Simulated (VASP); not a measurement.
Input of a VASP 6.6.1 run:

Contents of INCAR:

```
  PREC = Accurate
  ENCUT = 600
  EDIFF = 1E-8
  ISMEAR = -1
  SIGMA = 0.1
  LREAL = F
  LASPH = T
  NELM = 60
  ALGO = Normal
  ISIF = 3
  LWAVE = F
  LCHARG = T
  GGA = PS
  IBRION = 6
  NFREE = 2
  POTIM = 0.015
  NSW = 1
```

KPOINTS

```
Automatic mesh
0
Gamma
  12 12 12
```

The input POSCAR:

```
SrCd
1.0
    3.7569893386      0.0000000000      0.0000000000
    0.0000000000      3.7569893386      0.0000000000
    0.0000000000      0.0000000000      3.7569893386
Sr Cd
1 1
Direct
    0.5000000000      0.5000000000      0.5000000000
    0.0000000000      0.0000000000      0.0000000000
```

Potentials or basis: VASP PAW PBE potentials, release 64 (Sr_sv, Cd).

Launch:

```bash
$ cat potpaw_PBE.64/Sr_sv/POTCAR potpaw_PBE.64/Cd/POTCAR > POTCAR
$ mpirun -np 1 vasp_std > vasp.out
```

Q: What does it give for the elastic constants C11, C12, C44?

A: 69, 50, 40 GPa.

Q: Predict the Voigt bulk modulus.

A: 57 GPa.

Q: What does it give for the highest phonon frequency at Γ?

A: 141 cm⁻¹.

Clamped-ion elastic tensor (GPa):
```
69 50 50  0  0  0
50 69 50  0  0  0
50 50 69  0  0  0
 0  0  0 40  0  0
 0  0  0  0 40  0
 0  0  0  0  0 40
```

Pressure term: the cell is under a pressure of 7.1 GPa, the mean of the first three numbers on the first "in kB" line of OUTCAR. With IBRION = 6, VASP's tables follow a convention in which the nine constants of the upper-left block (C11, C12, …, C33) lack the cell's pressure, while stability, moduli and sound speeds follow from the slopes of stress against strain, which include it. So 7.1 GPa was added to those nine, and the others, such as C44, are unchanged. That makes C11 69 GPa in place of 62, and the Voigt bulk modulus 57 GPa in place of 50.

Caveat: the cell is under stress, which shifts elastic constants; the PAW data sets were made with another functional, which shifts forces and pressure a little.

Cost: the PBEsol elastic-constant run behind this (2 atoms in its input) took 53 min of wall time on one MPI rank of virtual AMD Turin. The host was shared with other jobs, which can slow a run.
